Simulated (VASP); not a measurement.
# MoS2: relaxation of cell and atoms with LDA

Crystal: MoS2.

```
Mo S
1.0
     3.22746    0.00000    0.00000
    -1.61373    2.79507    0.00000
     0.00000    0.00000    6.31247
Mo S
1 2
Direct
  0.00000 0.00000 0.50000
  0.33333 0.66667 0.25532
  0.66667 0.33333 0.74468
```

```json
{"Program": "VASP 6.6.1", "Task": "relaxation of cell and atoms", "Functional": "LDA", "Potentials or basis": "VASP PAW LDA potentials, release 64 (Mo_sv, S)", "Cutoff": "500 eV", "k mesh": "10 × 10 × 5", "Occupations": "fermi-dirac, width 0.1 eV", "Spin": "no spin polarisation", "Target pressure": "30 GPa", "Dipole correction": "no", "Further INCAR settings": "ALGO = Normal; EDIFF = 1e-07; IBRION = 2; EDIFFG = -0.01; NSW = 80; ISIF = 3"}
```

```yaml
Relaxed_volume: 13.03 Å³/atom
Relaxed_cell: a = 2.999 Å, b = 3.000 Å, c = 5.015 Å, α = 90.00°, β = 90.00°, γ = 120.00°
Space_group_after_relaxing_to_0.1_Å: P-3m1 (No. 164)
Energy_change_on_relaxing_the_run_minimises_the_enthalpy: +199.7 meV/atom
Ionic_steps: 25
Pressure_after_relaxing: 30.0 GPa
Largest_force_after_relaxing: 0.005 eV/Å
Band_gap_on_the_k_mesh: zero (bands 13 and 14 overlap by 1.79 eV)
```

Forces in eV/Å, atoms in the order of the input:
```
Mo   0.000  0.000  0.000
S    0.000  0.000  0.005
S    0.000  0.000 -0.005
```

The path:
```csv
step,energy change (eV),largest force (eV/Å),pressure (GPa),volume (Å³)
1,0.0000,0.1372,-5.73,56.94
2,17.0079,25.7098,359.51,28.69
3,0.2792,2.7414,20.49,48.95
4,0.4390,3.2847,26.04,47.85
5,0.5638,3.6607,29.96,47.14
6,0.5236,1.7141,31.25,42.90
7,0.7641,0.6718,33.76,41.09
8,0.3650,0.2011,20.31,42.17
9,0.2571,0.5280,15.20,42.61
10,0.2542,0.3612,16.60,42.15
11,0.3403,0.0792,22.26,40.70
12,1.4875,0.1610,44.58,37.36
13,0.4016,0.4104,25.53,40.32
14,0.4289,0.4269,26.29,40.17
15,0.4726,0.4451,27.93,39.87
16,0.6051,0.4890,32.50,39.10
17,0.5882,0.1912,30.68,39.15
18,0.5842,0.0868,30.05,39.17
19,0.5825,0.0719,29.91,39.17
20,0.5783,0.0259,29.51,39.19
21,0.5776,0.0161,29.43,39.19
22,0.6011,0.0479,30.30,39.07
23,0.5937,0.0383,30.03,39.11
24,0.5965,0.0155,30.01,39.09
25,0.5991,0.0050,29.98,39.08
```

Final structure:
```yaml
crystal:
  lattice:
    - [2.99948, 0.00000, 0.00000]
    - [-1.49974, 2.59767, 0.00000]
    - [0.00000, 0.00000, 5.01542]
  atoms:
    - { symbol: Mo, position: [0.00000, 0.00000, 0.50000] }
    - { symbol: S, position: [0.33333, 0.66667, 0.18772] }
    - { symbol: S, position: [0.66667, 0.33333, 0.81228] }
```

Levels at points of the mesh, in eV from the Fermi level:
```tsv
k point	band 9	band 10	band 11	band 12	band 13	band 14	band 15	band 16	band 17
(0.00, 0.00, 0.00)	-4.31	-2.11	-0.90	-0.90	0.22	0.22	0.74	2.03	2.03
(0.50, 0.00, 0.00)	-5.66	-4.20	-3.77	-3.23	-2.02	1.82	2.18	4.24	5.16
```

It took 20 min on 1 thread of Oxide Virtual Turin-like Processor, with other jobs on the host, peak memory 0.17 GiB.

Caveat: the cell is relaxed towards a set pressure, so the run minimises the enthalpy, not the energy; the volume moved by over 15 % at a fixed basis, so the end points are rough.
